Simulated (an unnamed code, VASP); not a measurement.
## Two plane-wave programs on Zr2B

```
Zr B
1.0
     4.51915    0.00000    0.00000
    -2.25958    3.91370    0.00000
     0.00000    0.00000    5.78499
Zr B
4 2
Direct
  0.33333 0.66667 0.50000
  0.66667 0.33333 0.50000
  0.00000 0.00000 0.21074
  0.00000 0.00000 0.78926
  0.33333 0.66667 0.00000
  0.66667 0.33333 0.00000
```

Alike in both runs: task relaxation of cell and atoms; functional PBE; k mesh 12 × 12 × 8; occupations gaussian, width 0.1 eV; no spin polarisation.

```csv
,VASP,unnamed code
version,VASP 6.6.1,unnamed code
potentials or method,"VASP PAW PBE potentials, release 64 (Zr_sv, B)","scalar-relativistic, plane waves, PAW"
plane-wave cutoff (eV),600,420
valence electrons in the cell,54,54
```

```csv
,VASP,unnamed code,unnamed code less VASP
"gap on the k mesh at the Fermi level, each at its own relaxed structure (eV)",none,none,-
relaxed volume (Å³/atom),17.08,17.06,-0.025
relaxed length of the cell vector where the two differ most in proportion (Å),5.769,5.764,-0.0055
```

A gap of «none» marks a metal or a gap that the smearing closes.

Cost of the runs:

- unnamed code: 133 s of wall time on 1 thread of an Intel Xeon Platinum 8259CL (Skylake/Cascade Lake), started by `dft run input.yaml --threads 1 --pin off --max-ram 2560MiB --backend cpu --events-out ev --progress --plain --runs-dir out`.

Each run was timed once on a host shared with other jobs, which can slow it. The unnamed code's time covers its whole relaxation, of 6 steps. The unnamed code was a development build. These times show the scale of the cost.
